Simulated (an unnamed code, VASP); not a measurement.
TiAl2 in VASP and in the unnamed code

The input POSCAR:

```
TiAl2
1.0
    1.9795500000     -6.0472000000      0.0000000000
    1.9795500000      6.0472000000      0.0000000000
    0.0000000000      0.0000000000      4.0315000000
Ti Al
2 4
Direct
    0.6490000000      0.3510000000      0.0000000000
    0.3510000000      0.6490000000      0.0000000000
    0.0000000000      0.0000000000      0.0000000000
    0.8240000000      0.1760000000      0.5000000000
    0.1760000000      0.8240000000      0.5000000000
    0.5000000000      0.5000000000      0.5000000000
```

The input INCAR.step1:

```
SYSTEM = TiAl2
ALGO = Normal
EDIFF = 1E-4
ENCUT = 520
GGA = PE
ISMEAR = 1
LASPH = .TRUE.
LCHARG = .FALSE.
LREAL = .FALSE.
LWAVE = .TRUE.
NBANDS = 27
NELM = 60
PREC = Accurate
SIGMA = 0.1
```

INCAR.step2

```
SYSTEM = TiAl2
ALGO = Normal
EDIFF = 1E-6
ENCUT = 520
ISIF = 2
ISMEAR = 1
ISTART = 1
LASPH = .TRUE.
LCHARG = .FALSE.
LMIXTAU = .TRUE.
LREAL = .FALSE.
LWAVE = .FALSE.
METAGGA = R2SCAN
NBANDS = 27
NELM = 60
PREC = Accurate
SIGMA = 0.1
```

KPOINTS

```
k-points
0
G
  10 10 10
  0 0 0
```

Input for the unnamed code:

```yaml
crystal:
  lattice:
    - [1.97955, -6.0472, 0.0]
    - [1.97955, 6.0472, 0.0]
    - [0.0, 0.0, 4.0315]
  atoms:
    - { symbol: Ti, position: [0.649, 0.351, 0.0] }
    - { symbol: Ti, position: [0.351, 0.649, 0.0] }
    - { symbol: Al, position: [0.0, 0.0, 0.0] }
    - { symbol: Al, position: [0.824, 0.176, 0.5] }
    - { symbol: Al, position: [0.176, 0.824, 0.5] }
    - { symbol: Al, position: [0.5, 0.5, 0.5] }
basis:
  ecutwfc: 500
kpoints:
  mp_grid: { grid: [10, 10, 10] }
hamiltonian:
  xc: r2scan
scf:
  occupations: { method: methfessel_paxton, width: 0.1 }
output:
  forces: true
  stress: true
  eigenvalues: true
```

Alike in both runs: task single point; functional r2SCAN; k mesh 10 × 10 × 10; occupations methfessel-paxton of order 1, width 0.1 eV; no spin polarisation.

|  | VASP | unnamed code |
| --- | --- | --- |
| version | VASP 6.6.1 | unnamed code |
| potentials or method | VASP PAW PBE potentials, release 64 (Ti_sv, Al) | scalar-relativistic, plane waves, PAW |
| plane-wave cutoff (eV) | 520 | 500 |
| valence electrons in the cell | 36 | 36 |

VASP gave:

| Property | Result |
| --- | --- |
| gap on the k mesh at the Fermi level (eV) | none |
| pressure (GPa) | -1.8 |
| traceless stress, the component that is largest in VASP (GPa) | 1.66 |
| rms of the force components (eV/Å) | 0.332 |

Question: Estimate the unnamed code's values.

Answer: gap on the k mesh at the Fermi level (eV): none; pressure (GPa): -1.8; traceless stress, the component that is largest in VASP (GPa): 1.65; rms of the force components (eV/Å): 0.331.

VASP's potentials were made for PBE, not for r2SCAN. Atom by atom the forces differ by 0.002 eV/Å (rms over components). A gap of «none» marks a metal or a gap that the smearing closes. The functional is the same, so the differences come from potentials, cutoffs and numerics.

How long it took:

|  | VASP | unnamed code |
| --- | --- | --- |
| wall time | not given | 83 s |
| run on | 1 core | 1 thread |
| processor | Intel Xeon 6975P-C (Granite Rapids) | AMD EPYC 7R43 (Zen 3) |
| launch command | `mpirun -np 1 vasp_std > vasp.out` | `dft run input.yaml --threads 1 --pin off --max-ram 2560MiB --backend cpu --events-out ev --progress --plain --runs-dir out` |

Each run was timed once on a shared host, so it is rough. A time includes anything else that the run computed. The unnamed code was a development build.
